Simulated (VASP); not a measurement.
# Co (P6_3/mmc) in VASP: single point with PBE

Aim: the single point of Co with PBE.

All numbers are computed with VASP 6.6.1; they aren't measurements. Logs are shortened: lines on timing, memory, paths and dates and some standing lists are left out, and cuts for length are marked.

## 1. The cell of the first run

The structure is hexagonal, space group P6_3/mmc (No. 194). The conventional cell has a = 2.500 Å, b = 2.500 Å, c = 4.057 Å, α = 90.00°, β = 90.00°, γ = 120.00°. Within 3.3 Å of Co (site symmetry -6m2) lie 12 Co at 2.49 to 2.50 Å.

## 2. Single point, PBE, non-collinear spin, typed start

Input file INCAR:

```
PREC = Accurate ; ENCUT = 600
EDIFF = 1E-6 ; ISMEAR = 0
SIGMA = 0.1 ; LREAL = False
LASPH = True ; NELM = 200
ALGO = Normal ; ISIF = 2
LWAVE = False ; LCHARG = False
LNONCOLLINEAR = True ; MAGMOM = 0 0 1.689 0 0 1.689
LORBIT = 11 ; LMAXMIX = 4
GGA = PE ; NBANDS = 30
GGA_COMPAT = False
```

Input file KPOINTS:

```
regular mesh
0
Gamma
  6 6 4
```

Input file POSCAR:

```
Co
1.0
    2.4998861189      0.0000000000      0.0000000000
   -1.2499430594      2.1649648855      0.0000000000
    0.0000000000      0.0000000000      4.0574537765
Co
2
Direct
    0.3333333333      0.6666666667      0.2500000000
    0.6666666667      0.3333333333      0.7500000000
```

Potentials or basis: VASP PAW PBE potentials, release 64 (Co).

Run with:

```console
cat potpaw_PBE.64/Co/POTCAR > POTCAR
mpirun -np 1 vasp_ncl > vasp.out
```

OUTCAR:

```text
PREC = Accurate
   ENCUT = 600
   EDIFF = 1E-6
   ISMEAR = 0
   LREAL = False
   LASPH = True
   NELM = 200
   ISIF = 2
   LNONCOLLINEAR = True
   LORBIT = 11
   GGA = PE

 ion  position               nearest neighbor table
   1  0.333  0.667  0.250-   2 2.49   2 2.49   2 2.49   2 2.49   2 2.49   2 2.49
   2  0.667  0.333  0.750-   1 2.49   1 2.49   1 2.49   1 2.49   1 2.49   1 2.49

  LATTYP: Found a hexagonal cell.
 ALAT       =     2.4998861189
 C/A-ratio  =     1.6230554447

  Lattice vectors:

 A1 = (   2.4998861189,   0.0000000000,   0.0000000000)
 A2 = (  -1.2499430594,   2.1649648855,   0.0000000000)
 A3 = (   0.0000000000,   0.0000000000,   4.0574537765)

Analysis of symmetry for initial positions (statically):
=====================================================================
 Subroutine PRICEL returns:
 Original cell was already a primitive cell.

 Routine SETGRP: Setting up the symmetry group for a
 hexagonal supercell.

 Subroutine GETGRP returns: Found 24 space group operations
 (whereof 12 operations were pure point group operations)
 out of a pool of 24 trial point group operations.

The static configuration has the point symmetry D_3d.
 The point group associated with its full space group is D_6h.

Analysis of symmetry for dynamics (positions and initial velocities):
=====================================================================
 Subroutine PRICEL returns:
 Original cell was already a primitive cell.

 Routine SETGRP: Setting up the symmetry group for a
 hexagonal supercell.

 Subroutine GETGRP returns: Found 24 space group operations
 (whereof 12 operations were pure point group operations)
 out of a pool of 24 trial point group operations.

The dynamic configuration has the point symmetry D_3d.
 The point group associated with its full space group is D_6h.

Analysis of structural, dynamic, and magnetic symmetry:
=====================================================================
 Subroutine PRICEL returns:
 Original cell was already a primitive cell.

 Routine SETGRP: Setting up the symmetry group for a
 hexagonal supercell.

 Subroutine GETGRP returns: Found 12 space group operations
 (whereof  6 operations were pure point group operations)
 out of a pool of 24 trial point group operations.

The overall configuration has the point symmetry S_6 .
 The point group associated with its full space group is C_6h.

 Subroutine INISYM returns: Found 12 space group operations
 (whereof  6 operations are pure point group operations),
 and found     1 'primitive' translations

----------------------------------------------------------------------------------------

                                     Primitive cell

  volume of cell :      21.9596

  direct lattice vectors                    reciprocal lattice vectors
     2.499886119  0.000000000  0.000000000     0.400018222  0.230950628  0.000000000
    -1.249943059  2.164964885  0.000000000     0.000000000  0.461901256  0.000000000
     0.000000000  0.000000000  4.057453777     0.000000000  0.000000000  0.246459986

  length of vectors
     2.499886119  2.499886119  4.057453777     0.461901256  0.461901256  0.246459986

  position of ions in fractional coordinates (direct lattice)
     0.333333333  0.666666667  0.250000000
     0.666666667  0.333333333  0.750000000

  ion indices of the primitive-cell ions
   primitive index   ion index
                 1           1
                 2           2

----------------------------------------------------------------------------------------

 KPOINTS: regular mesh

Automatic generation of k-mesh.
 Grid dimensions read from file:
 generate k-points for:    6    6    4

 Generating k-lattice:

  Cartesian coordinates                     Fractional coordinates (reciprocal lattice)
     0.066669704  0.038491771  0.000000000     0.166666667  0.000000000  0.000000000
     0.000000000  0.076983543  0.000000000     0.000000000  0.166666667  0.000000000
     0.000000000  0.000000000  0.061614996     0.000000000  0.000000000  0.250000000

  Length of vectors
     0.076983543  0.076983543  0.061614996

  Shift w.r.t. Gamma in fractional coordinates (k-lattice)
     0.000000000  0.000000000  0.000000000

 Subroutine IBZKPT returns following result:
 ===========================================

 Found     24 irreducible k-points:

 Following reciprocal coordinates:
            Coordinates               Weight
  0.000000  0.000000  0.000000      1.000000
  0.166667  0.000000  0.000000      6.000000
  0.333333  0.000000  0.000000      6.000000
  0.500000 -0.000000  0.000000      3.000000
  0.166667  0.166667  0.000000      6.000000
  0.333333  0.166667  0.000000      6.000000
[... 16 lines left out ...]
 -0.333333  0.500000  0.500000      6.000000
  0.333333  0.333333  0.500000      2.000000
   k-points           NKPTS =     24   k-points in BZ     NKDIM =     24   number of bands    NBANDS=     30
   number of dos      NEDOS =    301   number of ions     NIONS =      2
   total plane-waves  NPLWV =  12800
   dimension x,y,z NGX =    20 NGY =   20 NGZ =   32
   dimension x,y,z NGXF=    40 NGYF=   40 NGZF=   64
   ions per type =               2
   NGX,Y,Z   is equivalent  to a cutoff of  13.30, 13.30, 13.11 a.u.
   NGXF,Y,Z  is equivalent  to a cutoff of  26.60, 26.60, 26.22 a.u.
 SYSTEM =  unknown system
   PREC   = accura    normal or accurate (medium, high low for compatibility)
   ISTART =      0    job   : 0-new  1-cont  2-samecut
   ICHARG =      2    charge: 1-file 2-atom 10-const
   ISPIN  =      1    spin polarized calculation?
   LNONCOLLINEAR =      T non collinear calculations
   LSORBIT =      F    spin-orbit coupling
   LASPH  =      T    aspherical Exc in radial PAW
   ENCUT  =  600.0 eV  44.10 Ry    6.64 a.u.   4.99  4.99  8.10*2*pi/ulx,y,z
   NELM   =    200;   NELMIN=  2; NELMDL= -5     # of ELM steps
   EDIFF  = 0.1E-05   stopping-criterion for ELM
   LREAL  =      F    real-space projection
   EDIFFG = 0.1E-04   stopping-criterion for IOM
   NSW    =      0    number of steps for IOM
   IBRION =     -1    ionic relax: 0-MD 1-quasi-New 2-CG
   NFREE  =      0    steps in history (QN), initial steepest desc. (CG)
   ISIF   =      2    stress and relaxation
   ISYM   =      2    0-nonsym 1-usesym 2-fastsym
   POTIM  = 0.5000    time-step for ionic-motion
   TEBEG  =    0.0;   TEEND  =   0.0 temperature during run
   PSTRESS=    0.0 pullay stress
   NELECT =      18.0000    total number of electrons
   NUPDOWN=      -1.0000    fix difference up-down
   EMIN   =  10.00;   EMAX   =-10.00  energy-range for DOS
   EFERMI =   0.00;   METHOD = LEGACY
   ISMEAR =     0;   SIGMA  =   0.10  broadening in eV -4-tet -1-fermi 0-gaus
   EFERMI_NEDOS =   21; number of points for ismear=-14 and -15
   IALGO  =     38    algorithm
   IMIX   =      4    mixing-type and parameters
     AMIX     =   0.40;   BMIX     =  1.00
     AMIX_MAG =   1.60;   BMIX_MAG =  1.00
  volume/ion in A,a.u.               =      10.98        74.10
  Fermi-wavevector in a.u.,A,eV,Ry     =   1.532113  2.895274 31.937908  2.347370
  Thomas-Fermi vector in A             =   2.639364
   LORBIT       =     11    0 simple, 1 ext, 2 COOP (PROOUT), +10 PAW based schemes
   GGA     = PE    functional components
   LHFCALC =     F    Hartree Fock is set to
   AEXX    =    0.0000 exact exchange contribution
   IVDW    =     0    specifies the selected vdW correction
   LEPSILON=     F    determine dielectric tensor
   LRPA    =     F    only Hartree local field effects (RPA)
 Gauss-broadening in eV      SIGMA  =   0.10
  energy-cutoff  :      600.00
  volume of cell :       21.96
 maximum number of plane-waves:      1512
   NGX =  9   NGY =  9   NGZ = 17

 number of electron      17.9999996 magnetization      -0.0000000     -0.0000000      3.2327433

 number of electron      17.9999996 magnetization      -0.0000000      0.0000000      3.2327031

 number of electron      17.9999996 magnetization       0.0000000      0.0000000      3.2327102

 Free energy of the ion-electron system (eV)
  ---------------------------------------------------
  ext. energy  EPLUGINS =         0.00000000
  ---------------------------------------------------
  free energy    TOTEN  =       -14.09684239 eV

  energy without entropy =      -14.08551249  energy(sigma->0) =      -14.09117744

 E-fermi :  10.0710     XC(G=0): -13.3321

 val. band max:       10.0586074881   @ k =   0.5000  -0.0000   0.5000
 cond. band min:      10.1145835760   @ k =   0.3333   0.0000   0.5000
 fundamental gap:      0.0559760879
 Fermi energy:        10.0710284808

 k-point     1 :       0.0000    0.0000    0.0000
  band No.  band energies     occupation
      1       1.2343      1.00000
      2       1.2591      1.00000
      3       5.0147      1.00000
      4       5.9591      1.00000
      5       7.4869      1.00000
      6       7.5388      1.00000
[... 22 lines left out ...]
     29      34.4707      0.00000
     30      34.4707      0.00000

 k-point     2 :       0.1667    0.0000    0.0000
  band No.  band energies     occupation
      1       2.1752      1.00000
      2       2.2077      1.00000
      3       5.5181      1.00000
      4       6.5473      1.00000
      5       7.0368      1.00000
      6       7.3153      1.00000
[... 22 lines left out ...]
     29      29.9928      0.00000
     30      30.3263      0.00000

 k-point     3 :       0.3333    0.0000    0.0000
  band No.  band energies     occupation
      1       4.3916      1.00000
      2       4.6113      1.00000
      3       5.7392      1.00000
      4       6.0893      1.00000
      5       6.9955      1.00000
      6       6.9958      1.00000
[... 22 lines left out ...]
     29      26.3007      0.00000
     30      26.5443      0.00000

 k-point     4 :       0.5000   -0.0000    0.0000
  band No.  band energies     occupation
      1       5.4073      1.00000
      2       5.4169      1.00000
      3       5.6795      1.00000
      4       6.2883      1.00000
      5       6.6123      1.00000
      6       6.9230      1.00000
[... 22 lines left out ...]
     29      22.6800      0.00000
     30      23.2425      0.00000

 k-point     5 :       0.1667    0.1667    0.0000
  band No.  band energies     occupation
      1       3.8347      1.00000
      2       3.9263      1.00000
      3       6.0833      1.00000
      4       6.4138      1.00000
      5       6.5437      1.00000
      6       7.2536      1.00000
[... 22 lines left out ...]
     29      23.1900      0.00000
     30      23.6297      0.00000
[... 526 lines left out ...]
     29      25.4246      0.00000
     30      25.4246      0.00000

 k-point    22 :       0.3333    0.1667    0.5000
  band No.  band energies     occupation
      1       5.5665      1.00000
      2       5.5665      1.00000
      3       6.5837      1.00000
      4       6.5837      1.00000
      5       6.6342      1.00000
      6       6.6342      1.00000
[... 22 lines left out ...]
     29      23.4735      0.00000
     30      23.4735      0.00000

 k-point    23 :      -0.3333    0.5000    0.5000
  band No.  band energies     occupation
      1       5.5665      1.00000
      2       5.5665      1.00000
      3       6.5837      1.00000
      4       6.5837      1.00000
      5       6.6342      1.00000
      6       6.6342      1.00000
[... 22 lines left out ...]
     29      23.4736      0.00000
     30      23.4736      0.00000

 k-point    24 :       0.3333    0.3333    0.5000
  band No.  band energies     occupation
      1       6.2897      1.00000
      2       6.2897      1.00000
      3       6.4258      1.00000
      4       6.4258      1.00000
      5       7.1959      1.00000
      6       7.1959      1.00000
[... 22 lines left out ...]
     29      19.5101      0.00000
     30      19.5101      0.00000

------------------------ aborting loop because EDIFF is reached ----------------------------------------

  FORCE on cell =-STRESS in cart. coord.  units (eV):
  Direction    XX          YY          ZZ          XY          YZ          ZX
  --------------------------------------------------------------------------------------
  -------------------------------------------------------------------------------------
  Total       -0.5026648     -0.5026648     -0.3483816      0.0000000      0.0000000      0.0000000
  in kB      -36.6745192    -36.6745192    -25.4179829      0.0000031      0.0000000      0.0000000
  external PRESSURE =     -32.9223404 kB  Pullay stress =       0.0000000 kB

 VOLUME and BASIS-vectors are now :
 -----------------------------------------------------------------------------
  energy-cutoff  :      600.00
  volume of cell :       21.96
      direct lattice vectors                 reciprocal lattice vectors
     2.499886119  0.000000000  0.000000000     0.400018222  0.230950628  0.000000000
    -1.249943059  2.164964885  0.000000000     0.000000000  0.461901256  0.000000000
     0.000000000  0.000000000  4.057453777     0.000000000  0.000000000  0.246459986

 POSITION                                       TOTAL-FORCE (eV/Angst)
 -----------------------------------------------------------------------------------
     -0.00000      1.44331      1.01436        -0.000000      0.000000      0.000000
      1.24994      0.72165      3.04309         0.000000     -0.000000     -0.000000
 -----------------------------------------------------------------------------------
    total drift:                                0.000000     -0.000000      0.000000

  FREE ENERGIE OF THE ION-ELECTRON SYSTEM (eV)
  ---------------------------------------------------
  free  energy   TOTEN  =       -14.0968423864 eV

  energy  without entropy=      -14.0855124903  energy(sigma->0) =      -14.09117744

 total charge

# of ion       s       p       d       tot
------------------------------------------
    1        0.484   0.507   7.260   8.251
    2        0.484   0.507   7.260   8.251
--------------------------------------------------
tot          0.968   1.014  14.520  16.502

 magnetization (x)

# of ion       s       p       d       tot
------------------------------------------
    1       -0.000   0.000   0.000   0.000
    2        0.000   0.000   0.000   0.000
--------------------------------------------------
tot          0.000   0.000   0.000   0.000

 magnetization (y)

# of ion       s       p       d       tot
------------------------------------------
    1        0.000   0.000   0.000   0.000
    2       -0.000   0.000   0.000   0.000
--------------------------------------------------
tot         -0.000   0.000   0.000   0.000

 magnetization (z)

# of ion       s       p       d       tot
------------------------------------------
    1       -0.014  -0.048   1.697   1.636
    2       -0.014  -0.048   1.697   1.636
--------------------------------------------------
tot         -0.028  -0.095   3.395   3.271
```

It took 6.1 min on 1 thread of Intel Xeon 8481C, shared host; peak memory 0.21 GiB.

What came out:

```yaml
Free_energy: -14.0968 eV
Pressure: -3.3 GPa
Band_gap_on_the_k_mesh: zero (bands 18 and 19 overlap by 2.16 eV)
Net_moment: 3.23 μB per cell
Valence_electrons_inside_the_program's_atomic_spheres: Co 8.25
```

Stress tensor (GPa, compression positive):
```
-3.67  0.00  0.00
 0.00 -3.67  0.00
 0.00  0.00 -2.54
```

Moments on the atoms (μB; x, y, z):
```
Co  0.00 0.00 1.64
Co  0.00 0.00 1.64
```

Caveat: the k points lie up to 0.48 Å⁻¹ apart, too coarse for converged energies and pressures of a metal.

The gap in the log of VASP goes by the Fermi energy; the results here count the filled bands.